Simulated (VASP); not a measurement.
Here is a VASP 6.6.1 calculation.

File INCAR:

```
SYSTEM = Mg
ALGO     = Normal         ! electronic algorithm
EDIFF    = 1E-6           ! SCF threshold, eV
ENCUT    = 600            ! plane-wave cutoff, eV
GGA      = PE             ! functional
GGA_COMPAT= .FALSE.      
ISIF     = 2              ! what is computed and relaxed
ISMEAR   = -5             ! smearing method
LASPH    = .TRUE.         ! aspherical terms in the spheres
LCHARG   = .TRUE.         ! write CHGCAR
LELF     = .TRUE.         ! ELF
LREAL    = .FALSE.        ! projectors in reciprocal space
LVHAR    = .TRUE.       
LWAVE    = .FALSE.        ! write WAVECAR
NBANDS   = 9              ! bands
NELM     = 120            ! most SCF steps
PREC     = Accurate       ! precision mode
SIGMA    = 0.1            ! smearing width, eV
```

Contents of KPOINTS:

```
k-points
0
G
  12 12 7
  0 0 0
```

File POSCAR:

```
Mg
1.0
    3.0950015819      0.0000000000      0.0000000000
   -1.5475007910      2.6803499947      0.0000000000
    0.0000000000      0.0000000000      5.2455872340
Mg
2
Direct
    0.6666666667      0.3333333333      0.2500000000
    0.3333333333      0.6666666667      0.7500000000
```

Potentials or basis: VASP PAW PBE potentials, release 64 (Mg).

Run with:

```console
$ cat potpaw_PBE.64/Mg/POTCAR > POTCAR
$ mpirun -np 1 vasp_std > vasp.out
```

Problem. What does it give for the band gap on the k mesh?

Solution. Zero (bands 2 and 3 overlap by 2.72 eV).

Problem. Predict the pressure.

Solution. 1.9 GPa.

Stress tensor (GPa, compression positive):
```
 3.11  0.00  0.00
 0.00  3.11  0.00
 0.00  0.00 -0.42
```

Caveat: tetrahedron occupations give inexact forces and stress in metals.

Time and hardware: the PBE single point behind this (2 atoms in its input) took 33 s (wall time) on one MPI rank of Intel Xeon 8481C. The host was shared with other jobs, which can slow a run.
